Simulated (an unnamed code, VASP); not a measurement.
One calculation of Os3Au, two programs

```
CELL_PARAMETERS angstrom
4.45318 0.00000 0.00000
-2.22659 3.85657 0.00000
0.00000 0.00000 5.21884
ATOMIC_POSITIONS crystal
Os 0.33333 0.66667 0.50000
Os 0.66667 0.33333 0.50000
Os 0.00000 0.00000 0.50000
Au 0.00000 0.00000 0.00000
```

Alike in both runs: functional PBE; k mesh 6 × 6 × 3; occupations gaussian, width 0.2 eV; no spin polarisation.

The unnamed code relaxed the structure, and its values are those at the end. VASP's run is a single point on that final structure, the one shown.

|  | VASP | unnamed code |
| --- | --- | --- |
| version | VASP 6.6.1 | unnamed code |
| potentials or method | VASP PAW PBE potentials, release 64 (Os, Au) | scalar-relativistic, plane waves, PAW |
| plane-wave cutoff (eV) | 600 | 420 |
| valence electrons in the cell | 35 | 67 |

The unnamed code gave:

| Item | Value |
| --- | --- |
| gap on the k mesh at the Fermi level (eV) | none |
| pressure (GPa) | 0.2 |

**Question.** What did VASP give for the same quantities?

**Answer.** gap on the k mesh at the Fermi level (eV): none; pressure (GPa): 0.0.

A gap of «none» marks a metal or a gap that the smearing closes. The functional is the same, so the differences come from potentials, cutoffs and numerics. VASP's potentials hold 35 valence electrons a cell and the unnamed code's 67, so a difference there can come from the potentials and not from the codes.

The k mesh is coarse, so the values compare programs but aren't converged. Spin-orbit coupling is off throughout.

Cost of the runs:

- unnamed code: 32 s of wall time on 1 thread of an Arm Neoverse V2, started by `dft run input.yaml --threads 1 --pin off --max-ram 2560MiB --backend cpu --events-out ev --progress --plain --runs-dir out`.

Each run was timed once on a host shared with other jobs, which can slow it. The unnamed code's time covers its whole relaxation, of 12 steps. The unnamed code was a development build.
